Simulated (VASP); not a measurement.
# ZrC (F-43m) in VASP: relaxation of cell and atoms with PBE

Aim: the relaxation of cell and atoms of ZrC with PBE.

All numbers are computed with VASP 6.6.1; they aren't measurements. Logs are shortened: lines on timing, memory, paths and dates and some standing lists are left out, and cuts for length are marked.

### 1 The cell of the first run

The structure is cubic, space group F-43m (No. 216). The conventional cell has a = 4.639 Å, b = 4.639 Å, c = 4.639 Å, α = 90.00°, β = 90.00°, γ = 90.00°. Within 2.7 Å of Zr (site symmetry -43m) lie 4 C at 2.01 Å. Within 2.7 Å of C (site symmetry -43m) lie 4 Zr at 2.01 Å.

The cell was generated, and may not be a known phase.

### 2 Relaxation of cell and atoms, PBE

INCAR

```
SYSTEM = ZrC
  ALGO = Normal
  EDIFF = 1E-7
  EDIFFG = -0.08
  ENCUT = 600
  GGA = PE
  GGA_COMPAT = .FALSE.
  IBRION = 2
  ISIF = 3
  ISMEAR = 0
  LASPH = .TRUE.
  LCHARG = .FALSE.
  LREAL = .FALSE.
  LWAVE = .FALSE.
  NELM = 120
  NELMIN = 4
  NSW = 36
  PREC = Accurate
  SIGMA = 0.2
```

KPOINTS

```
k-points
0
G
  7 7 7
  0 0 0
```

POSCAR

```
ZrC
1.0
    0.0000000000      2.3194990100      2.3194990100
    2.3194990100      0.0000000000      2.3194990100
    2.3194990100      2.3194990100      0.0000000000
Zr C
1 1
Direct
    0.0000000000      0.0000000000      0.0000000000
    0.2500000000      0.2500000000      0.2500000000
```

Potentials or basis: VASP PAW PBE potentials, release 64 (Zr_sv, C).

Run with:

```
$ cat potpaw_PBE.64/Zr_sv/POTCAR potpaw_PBE.64/C/POTCAR > POTCAR
$ mpirun -np 1 vasp_std > vasp.out
```

OUTCAR:

```text
SYSTEM = ZrC
   EDIFF = 1E-7
   EDIFFG = -0.08
   ENCUT = 600
   GGA = PE
   IBRION = 2
   ISIF = 3
   ISMEAR = 0
   LASPH = .TRUE.
   LREAL = .FALSE.
   NELM = 120
   NELMIN = 4
   NSW = 36
   PREC = Accurate

 ion  position               nearest neighbor table
   1  0.000  0.000  0.000-   2 2.01   2 2.01   2 2.01   2 2.01
   2  0.250  0.250  0.250-   1 2.01   1 2.01   1 2.01   1 2.01

  LATTYP: Found a face centered cubic cell.
 ALAT       =     4.6389980200

  Lattice vectors:

 A1 = (   0.0000000000,   2.3194990100,   2.3194990100)
 A2 = (   2.3194990100,   0.0000000000,   2.3194990100)
 A3 = (   2.3194990100,   2.3194990100,   0.0000000000)

Analysis of symmetry for initial positions (statically):
=====================================================================
 Subroutine PRICEL returns:
 Original cell was already a primitive cell.

 Routine SETGRP: Setting up the symmetry group for a
 face centered cubic supercell.

 Subroutine GETGRP returns: Found 24 space group operations
 (whereof 24 operations were pure point group operations)
 out of a pool of 48 trial point group operations.

The static configuration has the point symmetry T_d .

Analysis of symmetry for dynamics (positions and initial velocities):
=====================================================================
 Subroutine PRICEL returns:
 Original cell was already a primitive cell.

 Routine SETGRP: Setting up the symmetry group for a
 face centered cubic supercell.

 Subroutine GETGRP returns: Found 24 space group operations
 (whereof 24 operations were pure point group operations)
 out of a pool of 48 trial point group operations.

The dynamic configuration has the point symmetry T_d .

 Subroutine INISYM returns: Found 24 space group operations
 (whereof 24 operations are pure point group operations),
 and found     1 'primitive' translations

----------------------------------------------------------------------------------------

                                     Primitive cell

  volume of cell :      24.9582

  direct lattice vectors                    reciprocal lattice vectors
     0.000000000  2.319499010  2.319499010    -0.215563791  0.215563791  0.215563791
     2.319499010  0.000000000  2.319499010     0.215563791 -0.215563791  0.215563791
     2.319499010  2.319499010  0.000000000     0.215563791  0.215563791 -0.215563791

  length of vectors
     3.280266958  3.280266958  3.280266958     0.373367438  0.373367438  0.373367438

  position of ions in fractional coordinates (direct lattice)
     0.000000000  0.000000000  0.000000000
     0.250000000  0.250000000  0.250000000

  ion indices of the primitive-cell ions
   primitive index   ion index
                 1           1
                 2           2
[... 84 lines left out ...]
   IALGO  =     38    algorithm
   IMIX   =      4    mixing-type and parameters
     AMIX     =   0.40;   BMIX     =  1.00
     AMIX_MAG =   1.60;   BMIX_MAG =  1.00
  volume/ion in A,a.u.               =      12.48        84.21
  Fermi-wavevector in a.u.,A,eV,Ry     =   1.411597  2.667531 27.111040  1.992605
  Thomas-Fermi vector in A             =   2.533432
   LORBIT       =      0    0 simple, 1 ext, 2 COOP (PROOUT), +10 PAW based schemes
   GGA     = PE    functional components
   LHFCALC =     F    Hartree Fock is set to
   AEXX    =    0.0000 exact exchange contribution
   IVDW    =     0    specifies the selected vdW correction
   LEPSILON=     F    determine dielectric tensor
   LRPA    =     F    only Hartree local field effects (RPA)
 conjugate gradient relaxation of ions
 non-spin polarized calculation
 Gauss-broadening in eV      SIGMA  =   0.20
  energy-cutoff  :      600.00
  volume of cell :       24.96
 maximum number of plane-waves:       869
 NGX is ok and might be reduce to    28
   NGX = 13   NGY = 13   NGZ = 13

--------------------------------------- Ionic step        1  -------------------------------------------

 number of electron      16.0000000 magnetization

 Free energy of the ion-electron system (eV)
  ---------------------------------------------------
  ext. energy  EPLUGINS =         0.00000000
  ---------------------------------------------------
  free energy    TOTEN  =       -16.84965462 eV

  energy without entropy =      -16.84748831  energy(sigma->0) =      -16.84857147

------------------------ aborting loop because EDIFF is reached ----------------------------------------

  FORCE on cell =-STRESS in cart. coord.  units (eV):
  Direction    XX          YY          ZZ          XY          YZ          ZX
  --------------------------------------------------------------------------------------
  -------------------------------------------------------------------------------------
  Total       10.4355871     10.4355871     10.4355871      0.0000000     -0.0000000     -0.0000000
  in kB      669.9075913    669.9075913    669.9075913      0.0000000     -0.0000000     -0.0000000
  external PRESSURE =     669.9075913 kB  Pullay stress =       0.0000000 kB
[... 23 lines left out ...]
--------------------------------------- Ionic step        2  -------------------------------------------

 number of electron      15.9999999 magnetization

 E-fermi :   3.5539     XC(G=0):  -9.0022

 val. band max:        3.1482275347   @ k =  -0.4286   0.4286   0.1429
 cond. band min:       3.8970954995   @ k =  -0.4286   0.4286   0.0000
 fundamental gap:      0.7488679648
 Fermi energy:         3.5538805683

 k-point     1 :       0.0000    0.0000    0.0000
  band No.  band energies     occupation
      1     -46.0424      2.00000
      2     -23.9175      2.00000
      3     -23.9175      2.00000
      4     -23.9175      2.00000
      5      -5.3741      2.00000
      6       1.9604      2.00000
      7       1.9604      2.00000
      8       1.9604      2.00000
      9       5.3731      0.00000
     10       5.3731      0.00000
     11       5.3873      0.00000
     12       9.1588      0.00000
[... 354 lines left out ...]
--------------------------------------- Ionic step        4  -------------------------------------------

 number of electron      16.0000001 magnetization

 Free energy of the ion-electron system (eV)
  ---------------------------------------------------
  ext. energy  EPLUGINS =         0.00000000
  ---------------------------------------------------
  free energy    TOTEN  =       -18.22086600 eV

  energy without entropy =      -18.21918846  energy(sigma->0) =      -18.22002723

 E-fermi :   6.7174     XC(G=0): -10.6408

 val. band max:        6.3675891247   @ k =  -0.2857   0.4286   0.1429
 cond. band min:       7.0122632171   @ k =  -0.4286   0.4286   0.0000
 fundamental gap:      0.6446740924
 Fermi energy:         6.7174318884

 k-point     1 :       0.0000    0.0000    0.0000
  band No.  band energies     occupation
      1     -41.5228      2.00000
      2     -19.4313      2.00000
      3     -19.4313      2.00000
      4     -19.4313      2.00000
      5      -3.3303      2.00000
      6       4.2354      2.00000
      7       4.2354      2.00000
      8       4.2354      2.00000
      9       9.5266      0.00000
     10       9.5266      0.00000
     11       9.8163      0.00000
     12      14.8330      0.00000
[... 312 lines left out ...]
  FREE ENERGIE OF THE ION-ELECTRON SYSTEM (eV)
  ---------------------------------------------------
  free  energy   TOTEN  =       -18.2208659969 eV

  energy  without entropy=      -18.2191884580  energy(sigma->0) =      -18.22002723

 reached required accuracy - stopping structural energy minimisation
```

OSZICAR:

```text
N       E                     dE             d eps       ncg     rms          rms(c)
DAV:   1     0.132413526060E+03    0.13241E+03   -0.97728E+03   480   0.151E+03
DAV:   2    -0.143497827906E+02   -0.14676E+03   -0.13787E+03   560   0.362E+02
DAV:   3    -0.211275481643E+02   -0.67778E+01   -0.66832E+01   664   0.722E+01
[... 50 lines left out ...]
DAV:   6    -0.182208631636E+02   -0.39175E-04   -0.93074E-05   644   0.728E-02    0.263E-02
DAV:   7    -0.182208663560E+02   -0.31925E-05   -0.82866E-06   668   0.204E-02    0.213E-02
DAV:   8    -0.182208655607E+02    0.79532E-06   -0.29552E-06   584   0.217E-02    0.354E-03
DAV:   9    -0.182208660847E+02   -0.52401E-06   -0.52877E-07   664   0.683E-03    0.239E-03
DAV:  10    -0.182208659969E+02    0.87877E-07   -0.54658E-08   252   0.215E-03
   4 F= -.18220866E+02 E0= -.18220027E+02  d E =-.137121E+01
```

CONTCAR:

```text
ZrC
   1.00000000000000
    -0.0000000000000000    2.5514756780418808    2.5514756780418808
     2.5514756780418808    0.0000000000000000    2.5514756780418808
     2.5514756780418808    2.5514756780418808    0.0000000000000000
  Zr              C
     1     1
Direct
     0.0000000000000000    0.0000000000000000    0.0000000000000000
     0.2500000000000000    0.2500000000000000    0.2500000000000000

  0.00000000E+00  0.00000000E+00  0.00000000E+00
  0.00000000E+00  0.00000000E+00  0.00000000E+00
```

Wall time 44 s (1 thread of Intel Xeon 8481C, shared host); peak memory 0.16 GiB.

What came out:

| Property | Result |
| --- | --- |
| Free energy | -18.2209 eV |
| Relaxed volume | 16.61 Å³/atom |
| Relaxed cell | a = 3.608 Å, b = 3.608 Å, c = 3.608 Å, α = 60.00°, β = 60.00°, γ = 60.00° |
| Space group after relaxing (to 0.1 Å) | F-43m (No. 216) |
| Energy gained by relaxing | 685.6 meV/atom |
| Ionic steps | 4 |
| Pressure after relaxing | -0.8 GPa |
| Band gap on the k mesh | 0.64 eV |

The path:
```csv
step,energy change (eV),largest force (eV/Å),pressure (GPa),volume (Å³)
1,0.0000,0.0000,66.99,24.96
2,0.4942,0.0000,-27.50,48.95
3,-1.3633,0.0000,-3.32,33.83
4,-1.3712,0.0000,-0.77,33.22
```

Final structure:
```cif
data_structure
_symmetry_space_group_name_H-M 'P 1'
_symmetry_Int_Tables_number 1
_cell_length_a 3.6083
_cell_length_b 3.6083
_cell_length_c 3.6083
_cell_angle_alpha 60.000
_cell_angle_beta 60.000
_cell_angle_gamma 60.000
_cell_volume 33.22
loop_
_atom_site_label
_atom_site_type_symbol
_atom_site_fract_x
_atom_site_fract_y
_atom_site_fract_z
_atom_site_occupancy
Zr1 Zr 0.00000 0.00000 0.00000 1
C1 C 0.25000 0.25000 0.25000 1
```

Caveat: the volume moved by over 15 % at a fixed basis, so the end points are rough; an odd mesh through Γ misses points on the zone boundary, where band edges can lie.
